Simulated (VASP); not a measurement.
# PbSeS in VASP: a series of runs, part 2 of 2

VASP 6.6.1.

### Step 3. Single point, PBE+D3(BJ)

This run uses another cell than the first one.

The input, INCAR:

```
  PREC = Accurate
  ENCUT = 400
  EDIFF = 1E-6
  ISMEAR = 0
  SIGMA = 0.1
  LREAL = F
  LASPH = T
  NELM = 120
  ALGO = Normal
  ISIF = 2
  LWAVE = F
  LCHARG = F
  LDIPOL = T
  IDIPOL = 3
  DIPOL = 0.5 0.5 0.500
  GGA = PE
  IVDW = 12
  NBANDS = 20
  GGA_COMPAT = F
  NELMDL = -8
```

The input, KPOINTS:

```
regular mesh
0
Gamma
  6 6 1
```

The input, POSCAR:

```
PbSeS
1.0
    3.3412697600      0.0000000000      0.0000000000
   -1.6706348800      2.8936244931      0.0000000000
    0.0000000000      0.0000000000     32.0000000000
Pb S Se
1 1 1
Direct
    0.0000000000      0.0000000000      0.5000000000
    0.3333333333      0.6666666667      0.5490133885
    0.3333333333      0.6666666667      0.4509866115
```

Potentials or basis: VASP PAW PBE potentials, release 64 (Pb_d, S, Se).

On the command line:

```sh
$ cat potpaw_PBE.64/Pb_d/POTCAR potpaw_PBE.64/S/POTCAR potpaw_PBE.64/Se/POTCAR > POTCAR
$ mpirun -np 1 vasp_std > vasp.out
```

OUTCAR:

```text
PREC = Accurate
   ENCUT = 400
   EDIFF = 1E-6
   ISMEAR = 0
   LREAL = F
   LASPH = T
   NELM = 120
   ISIF = 2
   GGA = PE
   IVDW = 12
   NELMDL = -8
 IVDW          = 12

 ion  position               nearest neighbor table
   1  0.000  0.000  0.500-   2 2.49   3 2.49   2 2.49   3 2.49   2 2.49   3 2.49
   2  0.333  0.667  0.549-   1 2.49   1 2.49   1 2.49
   3  0.333  0.667  0.451-   1 2.49   1 2.49   1 2.49

  LATTYP: Found a hexagonal cell.
 ALAT       =     3.3412697600
 C/A-ratio  =     9.5771973826

  Lattice vectors:

 A1 = (   3.3412697600,   0.0000000000,   0.0000000000)
 A2 = (  -1.6706348800,   2.8936244931,   0.0000000000)
 A3 = (   0.0000000000,   0.0000000000,  32.0000000000)

Analysis of symmetry for initial positions (statically):
=====================================================================
 Subroutine PRICEL returns:
 Original cell was already a primitive cell.

 Routine SETGRP: Setting up the symmetry group for a
 hexagonal supercell.

 Subroutine GETGRP returns: Found  6 space group operations
 (whereof  6 operations were pure point group operations)
 out of a pool of 24 trial point group operations.

The static configuration has the point symmetry C_3v.

Analysis of symmetry for dynamics (positions and initial velocities):
=====================================================================
 Subroutine PRICEL returns:
 Original cell was already a primitive cell.

 Routine SETGRP: Setting up the symmetry group for a
 hexagonal supercell.

 Subroutine GETGRP returns: Found  6 space group operations
 (whereof  6 operations were pure point group operations)
 out of a pool of 24 trial point group operations.

The dynamic configuration has the point symmetry C_3v.

 Subroutine INISYM returns: Found  6 space group operations
 (whereof  6 operations are pure point group operations),
 and found     1 'primitive' translations

----------------------------------------------------------------------------------------

                                     Primitive cell

  volume of cell :     309.3882

  direct lattice vectors                    reciprocal lattice vectors
     3.341269760  0.000000000  0.000000000     0.299287418  0.172793671  0.000000000
    -1.670634880  2.893624493  0.000000000     0.000000000  0.345587343  0.000000000
     0.000000000  0.000000000 32.000000000     0.000000000  0.000000000  0.031250000

  length of vectors
     3.341269760  3.341269760 32.000000000     0.345587343  0.345587343  0.031250000

  position of ions in fractional coordinates (direct lattice)
     0.000000000  0.000000000  0.500000000
     0.333333333  0.666666667  0.549013389
     0.333333333  0.666666667  0.450986611

  ion indices of the primitive-cell ions
   primitive index   ion index
                 1           1
                 2           2
                 3           3

----------------------------------------------------------------------------------------

 KPOINTS: regular mesh

Automatic generation of k-mesh.
 Grid dimensions read from file:
 generate k-points for:    6    6    1

 Generating k-lattice:

  Cartesian coordinates                     Fractional coordinates (reciprocal lattice)
     0.049881236  0.028798945  0.000000000     0.166666667  0.000000000  0.000000000
     0.000000000  0.057597890  0.000000000     0.000000000  0.166666667  0.000000000
     0.000000000  0.000000000  0.031250000     0.000000000  0.000000000  1.000000000

  Length of vectors
     0.057597890  0.057597890  0.031250000

  Shift w.r.t. Gamma in fractional coordinates (k-lattice)
     0.000000000  0.000000000  0.000000000

 Subroutine IBZKPT returns following result:
 ===========================================

 Found      7 irreducible k-points:

 Following reciprocal coordinates:
            Coordinates               Weight
  0.000000  0.000000  0.000000      1.000000
  0.166667  0.000000  0.000000      6.000000
  0.333333  0.000000  0.000000      6.000000
  0.500000  0.000000  0.000000      3.000000
  0.166667  0.166667  0.000000      6.000000
  0.333333  0.166667  0.000000     12.000000
  0.333333  0.333333  0.000000      2.000000
   k-points           NKPTS =      7   k-points in BZ     NKDIM =      7   number of bands    NBANDS=     20
   number of dos      NEDOS =    301   number of ions     NIONS =      3
   total plane-waves  NPLWV = 120960
   dimension x,y,z NGX =    24 NGY =   24 NGZ =  210
   dimension x,y,z NGXF=    48 NGYF=   48 NGZF=  420
   ions per type =               1   1   1
   NGX,Y,Z   is equivalent  to a cutoff of  11.94, 11.94, 10.91 a.u.
   NGXF,Y,Z  is equivalent  to a cutoff of  23.88, 23.88, 21.82 a.u.
 SYSTEM =  unknown system
   PREC   = accura    normal or accurate (medium, high low for compatibility)
   ISTART =      0    job   : 0-new  1-cont  2-samecut
   ICHARG =      2    charge: 1-file 2-atom 10-const
   ISPIN  =      1    spin polarized calculation?
   LNONCOLLINEAR =      F non collinear calculations
   LSORBIT =      F    spin-orbit coupling
   LASPH  =      T    aspherical Exc in radial PAW
   ENCUT  =  400.0 eV  29.40 Ry    5.42 a.u.   5.45  5.45 52.18*2*pi/ulx,y,z
   NELM   =    120;   NELMIN=  2; NELMDL= -8     # of ELM steps
   EDIFF  = 0.1E-05   stopping-criterion for ELM
   LREAL  =      F    real-space projection
   EDIFFG = 0.1E-04   stopping-criterion for IOM
   NSW    =      0    number of steps for IOM
   IBRION =     -1    ionic relax: 0-MD 1-quasi-New 2-CG
   NFREE  =      0    steps in history (QN), initial steepest desc. (CG)
   ISIF   =      2    stress and relaxation
   ISYM   =      2    0-nonsym 1-usesym 2-fastsym
   POTIM  = 0.5000    time-step for ionic-motion
   TEBEG  =    0.0;   TEEND  =   0.0 temperature during run
   PSTRESS=    0.0 pullay stress
   NELECT =      26.0000    total number of electrons
   NUPDOWN=      -1.0000    fix difference up-down
   EMIN   =  10.00;   EMAX   =-10.00  energy-range for DOS
   EFERMI =   0.00;   METHOD = LEGACY
   ISMEAR =     0;   SIGMA  =   0.10  broadening in eV -4-tet -1-fermi 0-gaus
   EFERMI_NEDOS =   21; number of points for ismear=-14 and -15
   IALGO  =     38    algorithm
   IMIX   =      4    mixing-type and parameters
     AMIX     =   0.40;   BMIX     =  1.00
     AMIX_MAG =   1.60;   BMIX_MAG =  1.00
  volume/ion in A,a.u.               =     103.13       695.95
  Fermi-wavevector in a.u.,A,eV,Ry     =   0.717075  1.355076  6.996073  0.514197
  Thomas-Fermi vector in A             =   1.805661
   LORBIT       =      0    0 simple, 1 ext, 2 COOP (PROOUT), +10 PAW based schemes
   GGA     = PE    functional components
   LHFCALC =     F    Hartree Fock is set to
   AEXX    =    0.0000 exact exchange contribution
   IVDW    =    12    specifies the selected vdW correction
   LEPSILON=     F    determine dielectric tensor
   LRPA    =     F    only Hartree local field effects (RPA)
 non-spin polarized calculation
 Gauss-broadening in eV      SIGMA  =   0.10
  energy-cutoff  :      400.00
  volume of cell :      309.39
 maximum number of plane-waves:      5721
 NGX is ok and might be reduce to    24
   NGX = 11   NGY = 11   NGZ =105

 number of electron      26.0000009 magnetization

 dipolmoment           0.000000      0.000000      0.038590 electrons x Angstroem

 Free energy of the ion-electron system (eV)
  ---------------------------------------------------
  ext. energy  EPLUGINS =         0.00000000
  ---------------------------------------------------
  free energy    TOTEN  =        -7.69729438 eV

  energy without entropy =       -7.69023327  energy(sigma->0) =       -7.69376382

 E-fermi :  -3.0252     XC(G=0):  -2.4043

 val. band max:       -3.1028720877   @ k =   0.1667   0.0000   0.0000
 cond. band min:      -2.8725748406   @ k =   0.0000   0.0000   0.0000
 fundamental gap:      0.2302972471
 Fermi energy:        -3.0251544181

 k-point     1 :       0.0000    0.0000    0.0000
  band No.  band energies     occupation
      1     -20.8061      2.00000
      2     -20.8061      2.00000
      3     -20.7614      2.00000
      4     -20.4999      2.00000
      5     -20.4999      2.00000
      6     -19.8840      2.00000
[... 150 lines left out ...]
     19       5.8741      0.00000
     20       6.4332      0.00000

------------------------ aborting loop because EDIFF is reached ----------------------------------------

 vacuum level on the upper side and lower side of the slab       (xc-potential included)         0.348        -0.361

 Edisp (eV)   -0.96633

 E8    (eV) :    -0.4488

  FORCE on cell =-STRESS in cart. coord.  units (eV):
  Direction    XX          YY          ZZ          XY          YZ          ZX
  --------------------------------------------------------------------------------------
  -------------------------------------------------------------------------------------
  Total      15.82118    15.82118    15.79141     0.00000     0.00000     0.00000
  in kB      81.93052    81.93052    81.77639     0.00000     0.00000     0.00000
  external pressure =       81.88 kB  Pullay stress =        0.00 kB

 VOLUME and BASIS-vectors are now :
 -----------------------------------------------------------------------------
  energy-cutoff  :      400.00
  volume of cell :      309.39
      direct lattice vectors                 reciprocal lattice vectors
     3.341269760  0.000000000  0.000000000     0.299287418  0.172793671  0.000000000
    -1.670634880  2.893624493  0.000000000     0.000000000  0.345587343  0.000000000
     0.000000000  0.000000000 32.000000000     0.000000000  0.000000000  0.031250000

 POSITION                                       TOTAL-FORCE (eV/Angst)
 -----------------------------------------------------------------------------------
      0.00000      0.00000     16.00000        -0.000000     -0.000000      2.869474
     -0.00000      1.92908     17.56843         0.000000     -0.000000      3.611030
     -0.00000      1.92908     14.43157        -0.000000      0.000000     -6.480504
 -----------------------------------------------------------------------------------
    total drift:                                0.000000     -0.000000      0.000139

  FREE ENERGIE OF THE ION-ELECTRON SYSTEM (eV)
  ---------------------------------------------------
  free  energy   TOTEN  =        -8.6636221000 eV

  energy  without entropy=       -8.6565609943  energy(sigma->0) =       -8.66009155

 vacuum level on the upper side and lower side of the slab         2.870         2.148
```

stdout:

```text
POSCAR found type information on POSCAR PbS Se
 POSCAR found :  3 types and       3 ions
 scaLAPACK will be used
 LDA part: xc-table for (Slater+PW92), standard interpolation
 POSCAR, INCAR and KPOINTS ok, starting setup
 FFT: planning ... GRIDC
 FFT: planning ... GRID_SOFT
 FFT: planning ... GRID
 WAVECAR not read
 entering main loop
```

Run time: 56 s. Hardware: 1 thread of Intel Xeon 8481C, shared host; peak memory 0.34 GiB.

What came out:

```
Free energy                : -8.6636 eV
Largest force              : 6.481 eV/Å
Band gap on the k mesh     : zero (bands 13 and 14 overlap by 0.26 eV)
Dispersion energy per atom : -0.322 eV
```

Forces on the atoms (eV/Å):
```
Pb   0.000  0.000  2.869
S    0.000  0.000  3.611
Se   0.000  0.000 -6.481
```

Levels at points of the mesh, in eV from the Fermi level:
```csv
k point,band 10,band 11,band 12,band 13,band 14,band 15,band 16,band 17
"(0.00, 0.00, 0.00)",-0.63,-0.63,0.15,0.15,1.08,4.62,5.27,5.34
"(0.50, 0.00, 0.00)",-4.89,-3.04,-0.72,-0.58,-0.10,2.78,4.51,6.32
```

Caveat: the k points lie up to 0.36 Å⁻¹ apart; spin-orbit coupling is left out, which moves the levels of the heavy elements.

The gap in the log of VASP goes by the Fermi energy; the results here count the filled bands.